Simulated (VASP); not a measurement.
Wanted: the native input for a VASP 6.6.1 run.

```
Task                   : single point
Functional             : r2SCAN
Potentials or basis    : VASP PAW PBE potentials, release 64 (C_h)
Cutoff                 : 1430 eV
k mesh                 : 12 × 12 × 12
Occupations            : gaussian, width 0.05 eV
Spin                   : no spin polarisation
Dipole correction      : no
Further INCAR settings : ALGO = Normal; EDIFF = 1e-06; NBANDS = 11
```

The system is C.

```
C
1.0
     0.00000    1.75665    1.78340
     1.75665    0.00000    1.78340
     1.75665    1.75665    0.00000
C
2
Direct
  0.50000 0.50000 0.50000
  0.75000 0.75000 0.75000
```

This cell differs from its parent crystal: strain -0.015 along x and y, +0.000 along z.

The input as run:

POSCAR

```
C
1.0
    0.0000000000      1.7566490000      1.7834000000
    1.7566490000      0.0000000000      1.7834000000
    1.7566490000      1.7566490000      0.0000000000
C
2
Direct
    0.5000000000      0.5000000000      0.5000000000
    0.7500000000      0.7500000000      0.7500000000
```

INCAR.step1

```
SYSTEM = C
ALGO = Normal ; EDIFF = 1E-5
ENCUT = 1430 ; GGA = PE
GGA_COMPAT = .FALSE. ; ISMEAR = 0
LASPH = .TRUE. ; LCHARG = .FALSE.
LREAL = .FALSE. ; LWAVE = .TRUE.
NBANDS = 11 ; NELM = 120
PREC = Accurate ; SIGMA = 0.05
```

INCAR.step2

```
SYSTEM = C
ALGO = Normal ; EDIFF = 1E-6
ENCUT = 1430 ; GGA_COMPAT = .FALSE.
ISIF = 2 ; ISMEAR = 0
ISTART = 1 ; LASPH = .TRUE.
LCHARG = .TRUE. ; LELF = .TRUE.
LMIXTAU = .TRUE. ; LREAL = .FALSE.
LVHAR = .TRUE. ; LWAVE = .FALSE.
METAGGA = R2SCAN ; NBANDS = 11
NELM = 120 ; PREC = Accurate
SIGMA = 0.05
```

KPOINTS

```
k-points
0
G
  12 12 12
  0 0 0
```

Potentials or basis: VASP PAW PBE potentials, release 64 (C_h).

Launch:

```console
$ cat potpaw_PBE.64/C_h/POTCAR > POTCAR
$ cp INCAR.step1 INCAR
$ mpirun -np 1 vasp_std > vasp.out
$ cp INCAR.step2 INCAR
$ mpirun -np 1 vasp_std > vasp.out
```

It gave:

```yaml
Pressure: 11.0 GPa
Band_gap_on_the_k_mesh: 4.24 eV (least direct gap 5.82 eV)
```

Caveat: the cell differs from its parent crystal (strain -0.015 along x and y, +0.000 along z); the stress differs along the axes, from 1 to 16 GPa; the PAW data sets were made with another functional, which shifts forces and pressure a little.

Wall time 2.4 min on 1 thread of Intel(R) Xeon(R) Platinum 8259CL CPU @ 2.50GHz (Skylake/Cascade Lake) (shared host), peak memory 0.22 GiB.
